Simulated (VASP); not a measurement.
## BP: single point with r2SCAN

BP, a sheet with vacuum:

```
B P
1.0
     3.20370    0.00000    0.00000
    -1.60185    2.77449    0.00000
     0.00000    0.00000   23.80000
B P
1 1
Direct
  0.33333 0.66667 0.29412
  0.66667 0.33333 0.29412
```

```
Program             : VASP 6.6.1
Task                : single point
Functional          : r2SCAN
Potentials or basis : VASP PAW PBE potentials, release 64 (B, P)
Cutoff              : 460 eV
k mesh              : 12 × 12 × 1
Occupations         : gaussian, width 0.03 eV
Spin                : no spin polarisation
```

```yaml
Band_gap_on_the_k_mesh: 1.10 eV
```

Levels at points of the mesh, in eV from the valence-band top:
```csv
k point,band 2,band 3,band 4,band 5,band 6,band 7
"(0.00, 0.00, 0.00)",-4.39,-1.75,-1.75,4.18,5.01,5.01
"(0.50, 0.00, 0.00)",-8.83,-3.85,-1.09,1.67,3.19,8.42
```

Wall time 4.2 min on 1 thread of AMD EPYC 7R43 64-Core Processor (Zen 3) (shared host), peak memory 0.29 GiB.
